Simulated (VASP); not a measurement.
Input of a VASP 6.6.1 run:

The input INCAR:

```
SYSTEM = TePb
ALGO = Normal
EDIFF = 1E-8
ENCUT = 600
GGA = PS
IBRION = 6
ISIF = 3
ISMEAR = 0
LASPH = .TRUE.
LCHARG = .FALSE.
LREAL = .FALSE.
LWAVE = .FALSE.
NBANDS = 17
NELM = 100
NFREE = 2
NSW = 1
POTIM = 0.015
PREC = Accurate
SIGMA = 0.01
```

KPOINTS

```
k-points
0
G
  8 8 8
  0 0 0
```

POSCAR

```
TePb
1.0
    0.0000000000      3.1782827528      3.1782827528
    3.1782827528      0.0000000000      3.1782827528
    3.1782827528      3.1782827528      0.0000000000
Te Pb
1 1
Direct
    0.5000000000      0.5000000000      0.5000000000
    0.0000000000      0.0000000000      0.0000000000
```

Potentials or basis: VASP PAW PBE potentials, release 64 (Te, Pb_d).

Command:

```console
$ cat potpaw_PBE.64/Te/POTCAR potpaw_PBE.64/Pb_d/POTCAR > POTCAR
$ mpirun -np 1 vasp_std > vasp.out
```

Predict the elastic constants C11, C12, C44.

151, 6, 15 GPa.

Estimate the Voigt bulk modulus.

54 GPa.

What does it give for the highest phonon frequency at Γ, LO-TO splitting left out?

57 cm⁻¹.

Phonon frequencies in cm⁻¹ (negative: imaginary):
```csv
q point,frequencies
"(0.000, 0.000, 0.000)",0 0 0 57 57 57
```

Pressure term: the cell is under a pressure of 2.0 GPa, the mean of the first three numbers on the first "in kB" line of OUTCAR. With IBRION = 6, VASP's tables follow a convention in which the nine constants of the upper-left block (C11, C12, …, C33) lack the cell's pressure, while stability, moduli and sound speeds follow from the slopes of stress against strain, which include it. So 2.0 GPa was added to those nine, and the others, such as C44, are unchanged. That makes C11 151 GPa in place of 149, and the Voigt bulk modulus 54 GPa in place of 52.

Caveat: the cell is under stress, which shifts elastic constants; the PAW data sets were made with another functional, which shifts forces and pressure a little.

Timing: the PBEsol elastic-constant run behind this (2 atoms in its input) needed 9.4 min of wall time on one MPI rank of Intel Xeon 6975P-C (Granite Rapids). The host was shared with other jobs.
